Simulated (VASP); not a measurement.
# AcI2 (Fm-3m) in VASP: further runs, part 2 of 2

VASP 6.6.1.

### 3 Single point, PBE

This run uses another cell than the first one, of 42.99 Å³/atom.

Input file INCAR:

```
SYSTEM = AcI2
  PREC = Accurate
  ENCUT = 520
  EDIFF = 1E-6
  ISMEAR = 0
  SIGMA = 0.05
  LREAL = .FALSE.
  LASPH = .TRUE.
  NELM = 100
  ALGO = Normal
  ISIF = 2
  LWAVE = .FALSE.
  LCHARG = .FALSE.
  GGA = PE
  NBANDS = 20
```

Input file KPOINTS:

```
regular mesh
0
G
  8 8 8
  0 0 0
```

Input file POSCAR:

```
AcI2
1.0
    0.0000000000      4.0100596141      4.0100596141
    4.0100596141      0.0000000000      4.0100596141
    4.0100596141      4.0100596141      0.0000000000
Ac I
1 2
Direct
    0.0000000000      0.0000000000      0.0000000000
    0.2500000000      0.2500000000      0.2500000000
    0.7500000000      0.7500000000      0.7500000000
```

Potentials or basis: VASP PAW PBE potentials, release 64 (Ac, I).

Run with:

```console
> cat potpaw_PBE.64/Ac/POTCAR potpaw_PBE.64/I/POTCAR > POTCAR
> mpirun -np 1 vasp_std > vasp.out
```

OUTCAR:

```text
SYSTEM = AcI2
   PREC = Accurate
   ENCUT = 520
   EDIFF = 1E-6
   ISMEAR = 0
   LREAL = .FALSE.
   LASPH = .TRUE.
   NELM = 100
   ISIF = 2
   GGA = PE

 ion  position               nearest neighbor table
   1  0.000  0.000  0.000-   3 3.47   3 3.47   3 3.47   2 3.47   2 3.47   2 3.47   3 3.47   2 3.47

   2  0.250  0.250  0.250-   1 3.47   1 3.47   1 3.47   1 3.47
   3  0.750  0.750  0.750-   1 3.47   1 3.47   1 3.47   1 3.47

  LATTYP: Found a face centered cubic cell.
 ALAT       =     8.0201192282

  Lattice vectors:

 A1 = (   0.0000000000,   4.0100596141,   4.0100596141)
 A2 = (   4.0100596141,   0.0000000000,   4.0100596141)
 A3 = (   4.0100596141,   4.0100596141,   0.0000000000)

Analysis of symmetry for initial positions (statically):
=====================================================================
 Subroutine PRICEL returns:
 Original cell was already a primitive cell.

 Routine SETGRP: Setting up the symmetry group for a
 face centered cubic supercell.

 Subroutine GETGRP returns: Found 48 space group operations
 (whereof 48 operations were pure point group operations)
 out of a pool of 48 trial point group operations.

The static configuration has the point symmetry O_h .

Analysis of symmetry for dynamics (positions and initial velocities):
=====================================================================
 Subroutine PRICEL returns:
 Original cell was already a primitive cell.

 Routine SETGRP: Setting up the symmetry group for a
 face centered cubic supercell.

 Subroutine GETGRP returns: Found 48 space group operations
 (whereof 48 operations were pure point group operations)
 out of a pool of 48 trial point group operations.

The dynamic configuration has the point symmetry O_h .

 Subroutine INISYM returns: Found 48 space group operations
 (whereof 48 operations are pure point group operations),
 and found     1 'primitive' translations

----------------------------------------------------------------------------------------

                                     Primitive cell

  volume of cell :     128.9682

  direct lattice vectors                    reciprocal lattice vectors
     0.000000000  4.010059614  4.010059614    -0.124686426  0.124686426  0.124686426
     4.010059614  0.000000000  4.010059614     0.124686426 -0.124686426  0.124686426
     4.010059614  4.010059614  0.000000000     0.124686426  0.124686426 -0.124686426

  length of vectors
     5.671080692  5.671080692  5.671080692     0.215963224  0.215963224  0.215963224

  position of ions in fractional coordinates (direct lattice)
     0.000000000  0.000000000  0.000000000
     0.250000000  0.250000000  0.250000000
     0.750000000  0.750000000  0.750000000

  ion indices of the primitive-cell ions
   primitive index   ion index
                 1           1
                 2           2
                 3           3

----------------------------------------------------------------------------------------

 KPOINTS: regular mesh

Automatic generation of k-mesh.
 Grid dimensions read from file:
 generate k-points for:    8    8    8

 Generating k-lattice:

  Cartesian coordinates                     Fractional coordinates (reciprocal lattice)
    -0.015585803  0.015585803  0.015585803     0.125000000  0.000000000  0.000000000
     0.015585803 -0.015585803  0.015585803     0.000000000  0.125000000  0.000000000
     0.015585803  0.015585803 -0.015585803     0.000000000  0.000000000  0.125000000

  Length of vectors
     0.026995403  0.026995403  0.026995403

  Shift w.r.t. Gamma in fractional coordinates (k-lattice)
     0.000000000  0.000000000  0.000000000

 Subroutine IBZKPT returns following result:
 ===========================================

 Found     29 irreducible k-points:

 Following reciprocal coordinates:
            Coordinates               Weight
  0.000000  0.000000  0.000000      1.000000
  0.125000  0.000000  0.000000      8.000000
  0.250000  0.000000  0.000000      8.000000
  0.375000  0.000000  0.000000      8.000000
  0.500000  0.000000  0.000000      4.000000
  0.125000  0.125000  0.000000      6.000000
[... 16 lines left out ...]
  0.500000  0.250000  0.125000     48.000000
 -0.375000  0.250000  0.125000     24.000000
 [... further k-points ...]
   k-points           NKPTS =     29   k-points in BZ     NKDIM =     29   number of bands    NBANDS=     20
   number of dos      NEDOS =    301   number of ions     NIONS =      3
   total plane-waves  NPLWV =  74088
   dimension x,y,z NGX =    42 NGY =   42 NGZ =   42
   dimension x,y,z NGXF=    84 NGYF=   84 NGZF=   84
   ions per type =               1   2
   NGX,Y,Z   is equivalent  to a cutoff of  12.31, 12.31, 12.31 a.u.
   NGXF,Y,Z  is equivalent  to a cutoff of  24.62, 24.62, 24.62 a.u.
 SYSTEM =  AcI2
   PREC   = accura    normal or accurate (medium, high low for compatibility)
   ISTART =      0    job   : 0-new  1-cont  2-samecut
   ICHARG =      2    charge: 1-file 2-atom 10-const
   ISPIN  =      1    spin polarized calculation?
   LNONCOLLINEAR =      F non collinear calculations
   LSORBIT =      F    spin-orbit coupling
   LASPH  =      T    aspherical Exc in radial PAW
   ENCUT  =  520.0 eV  38.22 Ry    6.18 a.u.  10.54 10.54 10.54*2*pi/ulx,y,z
   NELM   =    100;   NELMIN=  2; NELMDL= -5     # of ELM steps
   EDIFF  = 0.1E-05   stopping-criterion for ELM
   LREAL  =      F    real-space projection
   EDIFFG = 0.1E-04   stopping-criterion for IOM
   NSW    =      0    number of steps for IOM
   IBRION =     -1    ionic relax: 0-MD 1-quasi-New 2-CG
   NFREE  =      0    steps in history (QN), initial steepest desc. (CG)
   ISIF   =      2    stress and relaxation
   ISYM   =      2    0-nonsym 1-usesym 2-fastsym
   POTIM  = 0.5000    time-step for ionic-motion
   TEBEG  =    0.0;   TEEND  =   0.0 temperature during run
   PSTRESS=    0.0 pullay stress
   NELECT =      25.0000    total number of electrons
   NUPDOWN=      -1.0000    fix difference up-down
   EMIN   =  10.00;   EMAX   =-10.00  energy-range for DOS
[... 5 lines left out ...]
     AMIX     =   0.40;   BMIX     =  1.00
     AMIX_MAG =   1.60;   BMIX_MAG =  1.00
  volume/ion in A,a.u.               =      42.99       290.11
  Fermi-wavevector in a.u.,A,eV,Ry     =   0.947460  1.790439 12.213672  0.897680
  Thomas-Fermi vector in A             =   2.075555
   LORBIT       =      0    0 simple, 1 ext, 2 COOP (PROOUT), +10 PAW based schemes
   GGA     = PE    functional components
   LHFCALC =     F    Hartree Fock is set to
   AEXX    =    0.0000 exact exchange contribution
   IVDW    =     0    specifies the selected vdW correction
   LEPSILON=     F    determine dielectric tensor
   LRPA    =     F    only Hartree local field effects (RPA)
 non-spin polarized calculation
 Gauss-broadening in eV      SIGMA  =   0.05
  energy-cutoff  :      520.00
  volume of cell :      128.97
 maximum number of plane-waves:      3511
   NGX = 21   NGY = 21   NGZ = 21

 number of electron      25.0000001 magnetization

 Free energy of the ion-electron system (eV)
  ---------------------------------------------------
  ext. energy  EPLUGINS =         0.00000000
  ---------------------------------------------------
  free energy    TOTEN  =       -10.62566102 eV

  energy without entropy =      -10.61871822  energy(sigma->0) =      -10.62218962

 E-fermi :   6.4962     XC(G=0):  -8.4305

 val. band max:        6.4866898509   @ k =   0.2500   0.1250   0.0000
 cond. band min:       6.5271215055   @ k =   0.2500   0.1250   0.0000
 fundamental gap:      0.0404316546
 Fermi energy:         6.4962055677

 k-point     1 :       0.0000    0.0000    0.0000
  band No.  band energies     occupation
      1     -30.9119      2.00000
      2     -10.6214      2.00000
      3     -10.6214      2.00000
      4     -10.6214      2.00000
      5      -8.8309      2.00000
      6      -7.9436      2.00000
[... 12 lines left out ...]
     19       9.6658      0.00000
     20       9.6661      0.00000
[... 507 lines left out ...]
 k-point    24 :      -0.3750    0.2500    0.1250
  band No.  band energies     occupation
      1     -30.9108      2.00000
      2     -10.8480      2.00000
      3     -10.7252      2.00000
      4     -10.6437      2.00000
      5      -8.2733      2.00000
      6      -8.0665      2.00000
[... 12 lines left out ...]
     19       8.9896      0.00000
     20       9.1267      0.00000

 [... further k-points ...]

------------------------ aborting loop because EDIFF is reached ----------------------------------------

  FORCE on cell =-STRESS in cart. coord.  units (eV):
  Direction    XX          YY          ZZ          XY          YZ          ZX
  --------------------------------------------------------------------------------------
  -------------------------------------------------------------------------------------
  Total        0.0174687      0.0174687      0.0174687      0.0000000     -0.0000000      0.0000000
  in kB        0.2170147      0.2170147      0.2170147      0.0000000     -0.0000000      0.0000000
  external PRESSURE =       0.2170147 kB  Pullay stress =       0.0000000 kB

 VOLUME and BASIS-vectors are now :
 -----------------------------------------------------------------------------
  energy-cutoff  :      520.00
  volume of cell :      128.97
      direct lattice vectors                 reciprocal lattice vectors
     0.000000000  4.010059614  4.010059614    -0.124686426  0.124686426  0.124686426
     4.010059614  0.000000000  4.010059614     0.124686426 -0.124686426  0.124686426
     4.010059614  4.010059614  0.000000000     0.124686426  0.124686426 -0.124686426

 POSITION                                       TOTAL-FORCE (eV/Angst)
 -----------------------------------------------------------------------------------
      0.00000      0.00000      0.00000        -0.000000     -0.000000     -0.000000
      2.00503      2.00503      2.00503        -0.000000     -0.000000     -0.000000
      6.01509      6.01509      6.01509         0.000000      0.000000      0.000000
 -----------------------------------------------------------------------------------
    total drift:                               -0.000000     -0.000000     -0.000000

  FREE ENERGIE OF THE ION-ELECTRON SYSTEM (eV)
  ---------------------------------------------------
  free  energy   TOTEN  =       -10.6256610158 eV

  energy  without entropy=      -10.6187182159  energy(sigma->0) =      -10.62218962
```

stdout:

```text
POSCAR found type information on POSCAR AcI
 POSCAR found :  2 types and       3 ions
 scaLAPACK will be used
 LDA part: xc-table for (Slater+PW92), standard interpolation
 POSCAR, INCAR and KPOINTS ok, starting setup
 FFT: planning ... GRIDC
 FFT: planning ... GRID_SOFT
 FFT: planning ... GRID
 WAVECAR not read
 entering main loop
```

It took 42 s on 1 thread of Intel Xeon 6975P-C (Granite Rapids), shared host; peak memory 0.31 GiB.

What came out:

* Free energy: -10.6257 eV
* Pressure: 0.0 GPa
* Band gap on the k mesh: zero (an odd number of electrons rules out a gap without spin polarisation)

Caveat: spin-orbit coupling is left out, which moves the levels of the heavy elements; an odd number of electrons without spin polarisation forces a metal; a magnetic or distorted state may lie lower.

The gap in the log of VASP goes by the Fermi energy; the results here count the filled bands.